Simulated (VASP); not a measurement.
# MgO (P6_3/mmc) in VASP: elastic constants with PBE

Aim: the elastic constants of MgO with PBE.

Program: VASP 6.6.1. These are calculated values, not measurements. Logs are shortened: lines on timing, memory, paths and dates and some standing lists are left out, and cuts for length are marked.

### 1 The cell of the first run

The structure is hexagonal, space group P6_3/mmc (No. 194). The conventional cell has a = 3.521 Å, b = 3.521 Å, c = 4.238 Å, α = 90.00°, β = 90.00°, γ = 120.00°. Mg (site symmetry -6m2) has 5 O at 2.03 to 2.12 Å within 2.7 Å. O (site symmetry -6m2) has 5 Mg at 2.03 to 2.12 Å within 2.7 Å.

### 2 Elastic constants, PBE

INCAR

```
ALGO = Normal
EDIFF = 1E-8
ENCUT = 600
GGA = PE
IBRION = 6
ISIF = 3
ISMEAR = 0
LASPH = T
LCHARG = T
LREAL = F
LWAVE = F
NBANDS = 16
NELM = 60
NFREE = 2
NSW = 1
POTIM = 0.015
PREC = Accurate
SIGMA = 0.01
```

KPOINTS

```
k-points
0
Gamma
  10 10 6
```

POSCAR

```
MgO
1.0
    3.5206448296      0.0000000000      0.0000000000
   -1.7603224148      3.0489678602      0.0000000000
    0.0000000000      0.0000000000      4.2383658323
Mg O
2 2
Direct
    0.6666666667      0.3333333333      0.7500000000
    0.3333333333      0.6666666667      0.2500000000
    0.6666666667      0.3333333333      0.2500000000
    0.3333333333      0.6666666667      0.7500000000
```

Potentials or basis: VASP PAW PBE potentials, release 64 (Mg, O).

Run with:

```console
cat potpaw_PBE.64/Mg/POTCAR potpaw_PBE.64/O/POTCAR > POTCAR
mpirun -np 1 vasp_std > vasp.out
```

OUTCAR:

```text
EDIFF = 1E-8
   ENCUT = 600
   GGA = PE
   IBRION = 6
   ISIF = 3
   ISMEAR = 0
   LASPH = T
   LREAL = F
   NELM = 60
   NFREE = 2
   NSW = 1
   POTIM = 0.015
   PREC = Accurate

 ion  position               nearest neighbor table
   1  0.667  0.333  0.750-   4 2.03   4 2.03   4 2.03   3 2.12   3 2.12   2 2.94   2 2.94   2 2.94
                             2 2.94   2 2.94   2 2.94
   2  0.333  0.667  0.250-   3 2.03   3 2.03   3 2.03   4 2.12   4 2.12   1 2.94   1 2.94   1 2.94
                             1 2.94   1 2.94   1 2.94
   3  0.667  0.333  0.250-   2 2.03   2 2.03   2 2.03   1 2.12   1 2.12
   4  0.333  0.667  0.750-   1 2.03   1 2.03   1 2.03   2 2.12   2 2.12

  LATTYP: Found a hexagonal cell.
 ALAT       =     3.5206448296
 C/A-ratio  =     1.2038606668

  Lattice vectors:

 A1 = (   3.5206448296,   0.0000000000,   0.0000000000)
 A2 = (  -1.7603224148,   3.0489678602,   0.0000000000)
 A3 = (   0.0000000000,   0.0000000000,   4.2383658323)

Analysis of symmetry for initial positions (statically):
=====================================================================
 Subroutine PRICEL returns:
 Original cell was already a primitive cell.

 Routine SETGRP: Setting up the symmetry group for a
 hexagonal supercell.

 Subroutine GETGRP returns: Found 24 space group operations
 (whereof 12 operations were pure point group operations)
 out of a pool of 24 trial point group operations.

The static configuration has the point symmetry D_3d.
 The point group associated with its full space group is D_6h.

Analysis of symmetry for dynamics (positions and initial velocities):
=====================================================================
 Subroutine PRICEL returns:
 Original cell was already a primitive cell.

 Routine SETGRP: Setting up the symmetry group for a
 hexagonal supercell.

 Subroutine GETGRP returns: Found 24 space group operations
 (whereof 12 operations were pure point group operations)
 out of a pool of 24 trial point group operations.

The dynamic configuration has the point symmetry D_3d.
 The point group associated with its full space group is D_6h.

 Subroutine INISYM returns: Found 24 space group operations
 (whereof 12 operations are pure point group operations),
 and found     1 'primitive' translations

----------------------------------------------------------------------------------------

                                     Primitive cell

  volume of cell :      45.4960

  direct lattice vectors                    reciprocal lattice vectors
     3.520644830  0.000000000  0.000000000     0.284038876  0.163989921  0.000000000
    -1.760322415  3.048967860  0.000000000     0.000000000  0.327979843  0.000000000
     0.000000000  0.000000000  4.238365832     0.000000000  0.000000000  0.235939992

  length of vectors
     3.520644830  3.520644830  4.238365832     0.327979843  0.327979843  0.235939992

  position of ions in fractional coordinates (direct lattice)
     0.666666667  0.333333333  0.750000000
     0.333333333  0.666666667  0.250000000
     0.666666667  0.333333333  0.250000000
     0.333333333  0.666666667  0.750000000

  ion indices of the primitive-cell ions
   primitive index   ion index
                 1           1
                 2           2
                 3           3
                 4           4

----------------------------------------------------------------------------------------

 KPOINTS: k-points

Automatic generation of k-mesh.
 Grid dimensions read from file:
 generate k-points for:   10   10    6

 Generating k-lattice:

  Cartesian coordinates                     Fractional coordinates (reciprocal lattice)
     0.028403888  0.016398992  0.000000000     0.100000000  0.000000000  0.000000000
     0.000000000  0.032797984  0.000000000     0.000000000  0.100000000  0.000000000
     0.000000000  0.000000000  0.039323332     0.000000000  0.000000000  0.166666667

  Length of vectors
[... 71 lines left out ...]
   EFERMI_NEDOS =   21; number of points for ismear=-14 and -15
   IALGO  =     38    algorithm
   IMIX   =      4    mixing-type and parameters
     AMIX     =   0.40;   BMIX     =  1.00
     AMIX_MAG =   1.60;   BMIX_MAG =  1.00
  volume/ion in A,a.u.               =      11.37        76.76
  Fermi-wavevector in a.u.,A,eV,Ry     =   1.155554  2.183681 18.167935  1.335306
  Thomas-Fermi vector in A             =   2.292182
   LORBIT       =      0    0 simple, 1 ext, 2 COOP (PROOUT), +10 PAW based schemes
   GGA     = PE    functional components
   LHFCALC =     F    Hartree Fock is set to
   AEXX    =    0.0000 exact exchange contribution
   IVDW    =     0    specifies the selected vdW correction
   LEPSILON=     F    determine dielectric tensor
   LRPA    =     F    only Hartree local field effects (RPA)
 finite differences with symmetry
 non-spin polarized calculation
 Gauss-broadening in eV      SIGMA  =   0.01
  energy-cutoff  :      600.00
  volume of cell :       45.50
 maximum number of plane-waves:      1533
   NGX = 15   NGY = 15   NGZ = 17

--------------------------------------- Ionic step        1  -------------------------------------------

 number of electron      15.9999999 magnetization

 Free energy of the ion-electron system (eV)
  ---------------------------------------------------
  ext. energy  EPLUGINS =         0.00000000
  ---------------------------------------------------
  free energy    TOTEN  =       -23.68143823 eV

  energy without entropy =      -23.68143823  energy(sigma->0) =      -23.68143823

------------------------ aborting loop because EDIFF is reached ----------------------------------------

  FORCE on cell =-STRESS in cart. coord.  units (eV):
  Direction    XX          YY          ZZ          XY          YZ          ZX
  --------------------------------------------------------------------------------------
  -------------------------------------------------------------------------------------
  Total       -0.1821409     -0.1821409     -0.2249399      0.0000000     -0.0000000      0.0000000
  in kB       -6.4142290     -6.4142290     -7.9214286      0.0000000     -0.0000000      0.0000000
  external PRESSURE =      -6.9166289 kB  Pullay stress =       0.0000000 kB
[... 95 lines left out ...]
  FREE ENERGIE OF THE ION-ELECTRON SYSTEM (eV)
  ---------------------------------------------------
  free  energy   TOTEN  =       -23.6766167313 eV

  energy  without entropy=      -23.6766167313  energy(sigma->0) =      -23.67661673

[... ionic steps 4 to 18 ...]

--------------------------------------- Ionic step       19  -------------------------------------------

 number of electron      16.0000001 magnetization

------------------------ aborting loop because EDIFF is reached ----------------------------------------
[... 71 lines left out ...]
--------------------------------------- Ionic step       21  -------------------------------------------

 number of electron      15.9999998 magnetization

 Free energy of the ion-electron system (eV)
  ---------------------------------------------------
  ext. energy  EPLUGINS =         0.00000000
  ---------------------------------------------------
  free energy    TOTEN  =       -23.68028445 eV

  energy without entropy =      -23.68028445  energy(sigma->0) =      -23.68028445

 E-fermi :   1.8824     XC(G=0):  -9.9258

 val. band max:        1.7929284594   @ k =   0.0000   0.0000   0.0000
 cond. band min:       5.0551373718   @ k =   0.0000   0.0000   0.0000
 fundamental gap:      3.2622089124
 Fermi energy:         1.8823613098

 k-point     1 :       0.0000    0.0000    0.0000
  band No.  band energies     occupation
      1     -15.0022      2.00000
      2     -13.6955      2.00000
      3      -1.7428      2.00000
      4       0.1218      2.00000
      5       0.1218      2.00000
      6       1.0203      2.00000
[... 433 lines left out ...]
      3      -1.7800      2.00000
      4      -0.8173      2.00000
      5      -0.5346      2.00000
      6       0.0276      2.00000
[... 8 lines left out ...]
     15      15.7001      0.00000
     16      16.5261      0.00000

 [... further k-points ...]

------------------------ aborting loop because EDIFF is reached ----------------------------------------

  FORCE on cell =-STRESS in cart. coord.  units (eV):
  Direction    XX          YY          ZZ          XY          YZ          ZX
  --------------------------------------------------------------------------------------
  -------------------------------------------------------------------------------------
  Total       -0.1815481     -0.1815481     -0.2165066      0.0000000      0.0000000      0.0000000
  in kB       -6.3933553     -6.3933553     -7.6244445      0.0000000      0.0000000      0.0000000
  external PRESSURE =      -6.8037184 kB  Pullay stress =       0.0000000 kB
[... 19 lines left out ...]
  FREE ENERGIE OF THE ION-ELECTRON SYSTEM (eV)
  ---------------------------------------------------
  free  energy   TOTEN  =       -23.6802844519 eV

  energy  without entropy=      -23.6802844519  energy(sigma->0) =      -23.68028445

 INTERNAL STRAIN TENSORS FROM STRAINED CELLS
 ============================================

 INTERNAL STRAIN TENSOR FOR ION    1 for displacements in x,y,z  (eV/Angst):
          X           Y           Z          XY          YZ          ZX
  --------------------------------------------------------------------------------
  x    -0.00000    -0.00000     0.00000     7.03845     0.00000    -0.00000
  y     7.03331    -7.06049     0.00000     0.00001    -0.00002     0.00001
  z    -0.00000     0.00000     0.00000     0.00000     0.01881     0.00000

 INTERNAL STRAIN TENSORS FROM DISPLACED ATOMS
 ============================================

 INTERNAL STRAIN TENSOR FOR ION    1 for displacements in x,y,z  (eV/Angst):
          X           Y           Z          XY          YZ          ZX
  --------------------------------------------------------------------------------
  x     0.00000     0.00000     0.00000     7.02058     0.00000     0.00000
  y     7.02058    -7.02058     0.00000     0.00000     0.00000     0.00000
  z    -0.00000     0.00000    -0.00000     0.00000     0.00000     0.00000

 INTERNAL STRAIN TENSOR FOR ION    4 for displacements in x,y,z  (eV/Angst):
          X           Y           Z          XY          YZ          ZX
  --------------------------------------------------------------------------------
  x     0.00000     0.00000     0.00000    -8.18587     0.00000     0.00000
  y    -8.18587     8.18587    -0.00000     0.00000     0.00000     0.00000
  z     0.00000    -0.00000    -0.00000     0.00000     0.00000     0.00000

 Eigenvectors and eigenvalues of the dynamical matrix
 ----------------------------------------------------

   1 f  =   15.725403 THz    98.805620 2PiTHz  524.542978 cm-1    65.035011 meV
             X         Y         Z           dx          dy          dz
      1.760322  1.016323  3.178774     0.000000   -0.000000   -0.002034
     -0.000000  2.032645  1.059591    -0.000000   -0.000000    0.002034
      1.760322  1.016323  1.059591     0.000000    0.000000    0.707104
     -0.000000  2.032645  3.178774    -0.000000    0.000000   -0.707104
[... 71 lines left out ...]
  12 f/i=    0.003200 THz     0.020109 2PiTHz    0.106756 cm-1     0.013236 meV
             X         Y         Z           dx          dy          dz
      1.760322  1.016323  3.178774    -0.064286    0.545226   -0.000000
     -0.000000  2.032645  1.059591    -0.064286    0.545226   -0.000000
      1.760322  1.016323  1.059591    -0.052182    0.442575   -0.000000
     -0.000000  2.032645  3.178774    -0.052182    0.442575   -0.000000

--------------------------------------------------------------------------------------------------------

 ELASTIC MODULI CONTR FROM IONIC RELAXATION (kBar)
 Direction    XX          YY          ZZ          XY          YZ          ZX
 --------------------------------------------------------------------------------
 XX        -507.2450    507.2450     -0.0000      0.0000      0.0000      0.0000
 YY         507.2450   -507.2450      0.0000     -0.0000      0.0000      0.0000
 ZZ          -0.0000      0.0000     -0.0000      0.0000      0.0000      0.0000
 XY           0.0000     -0.0000      0.0000   -507.2450      0.0000      0.0000
 YZ           0.0000      0.0000      0.0000      0.0000      0.0000      0.0000
 ZX           0.0000      0.0000      0.0000      0.0000      0.0000      0.0000
 --------------------------------------------------------------------------------

 TOTAL ELASTIC MODULI (kBar)
 Direction    XX          YY          ZZ          XY          YZ          ZX
 --------------------------------------------------------------------------------
 XX        1770.6540   1137.9878    748.6763      0.0000      0.0000      0.0000
 YY        1137.9878   1770.6540    748.6763     -0.0000      0.0000      0.0000
 ZZ         748.6763    748.6763   2346.6530      0.0000     -0.0000      0.0000
 XY           0.0000     -0.0000      0.0000    316.3331     -0.0000      0.0000
 YZ           0.0000     -0.0000     -0.0000      0.0000   1111.3359      0.0000
 ZX           0.0000      0.0000      0.0000      0.0000      0.0000   1111.3359
 --------------------------------------------------------------------------------
```

Run time: 27 min. Hardware: 1 thread of Oxide Virtual Turin-like, shared host; peak memory 0.38 GiB.

Results:

- Voigt bulk modulus: 124 GPa
- Highest phonon frequency at Γ, LO-TO splitting left out: 525 cm⁻¹

Phonon frequencies in cm⁻¹ (negative: imaginary):
```csv
q point,frequencies
"(0.000, 0.000, 0.000)",0 0 0 287 287 348 393 479 479 487 487 525
```

Elastic tensor in Voigt notation (GPa, in the Cartesian axes of the cell as first typed):
```
177 114  75   0   0   0
114 177  75   0   0   0
 75  75 235   0   0   0
  0   0   0 111   0   0
  0   0   0   0 111   0
  0   0   0   0   0  32
```

Clamped-ion elastic tensor (GPa):
```
228  63  75   0   0   0
 63 228  75   0   0   0
 75  75 235   0   0   0
  0   0   0 111   0   0
  0   0   0   0 111   0
  0   0   0   0   0  82
```
